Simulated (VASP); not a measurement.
Li2MgH:

```xyz
4
Lattice="3.5709 0.0000 0.0000 -1.7855 3.0925 0.0000 0.0000 0.0000 6.3153" Properties=species:S:1:pos:R:3 pbc="T T T"
Li    0.0000    0.0000    0.0000
Li    0.0000    2.0617    3.9244
Mg    0.0000    0.0000    2.5038
H     0.0000    2.0617    5.8440
```

- Program: VASP 6.6.1
- Task: relaxation of cell and atoms
- Functional: PBE
- Potentials or basis: VASP PAW PBE potentials, release 64 (Li_sv, Mg_sv, H)
- Cutoff: 750 eV
- k mesh: 6 × 6 × 4
- Occupations: gaussian, width 0.1 eV
- Spin: no spin polarisation

At the start: pressure 1.4 GPa; volume 17.44 Å³/atom.

Task: Where does the relaxation end?

Result: Over 15 steps the energy falls by 381.1 meV/atom and the volume is 16.07 Å³/atom (-7.8 %); space group P3m1 (No. 156, to 0.1 Å) before and after.

Step by step:
| step | energy change (eV) | largest force (eV/Å) | pressure (GPa) | volume (Å³) |
| --- | --- | --- | --- | --- |
| 1 | 0.0000 | 1.6411 | 1.37 | 69.74 |
| 2 | -0.3973 | 1.3541 | 0.11 | 71.17 |
| 3 | -1.1647 | 0.4234 | -2.33 | 74.53 |
| 4 | -0.3693 | 1.3248 | -3.57 | 77.45 |
| 5 | -1.2315 | 0.5301 | -2.50 | 75.62 |
| 6 | -1.2330 | 0.5089 | -2.50 | 75.50 |
| 7 | -1.3547 | 0.5609 | -1.25 | 70.29 |
| 8 | -1.3638 | 0.5744 | -0.73 | 68.75 |
| 9 | -1.4226 | 0.5201 | -0.24 | 66.87 |
| 10 | -1.4668 | 0.4142 | 1.72 | 61.40 |
| 11 | -1.4772 | 0.3505 | 0.97 | 63.16 |
| 12 | -1.5149 | 0.1725 | 0.17 | 64.38 |
| 13 | -1.5211 | 0.1182 | -0.24 | 65.08 |
| 14 | -1.5241 | 0.0433 | -0.03 | 64.43 |
| 15 | -1.5242 | 0.0292 | 0.01 | 64.30 |

Final structure:
```
Li Mg H
1.0
     3.05556    0.00000    0.00000
    -1.52778    2.64619    0.00000
     0.00000    0.00000    7.95239
Li Mg H
2 1 1
Direct
  0.00000 0.00000 0.98725
  0.33333 0.66667 0.67825
  0.00000 0.00000 0.37312
  0.33333 0.66667 0.90464
```

Caveat: a cell axis changed by over 15 % at a fixed basis, so the end point is rough.

The PBE cell relaxation behind this (4 atoms in its input) took 2.6 min of wall time on one MPI rank of Intel Xeon 6975P-C (Granite Rapids). Command: `mpirun -np 1 vasp_std > vasp.out`. The host was shared with other jobs.
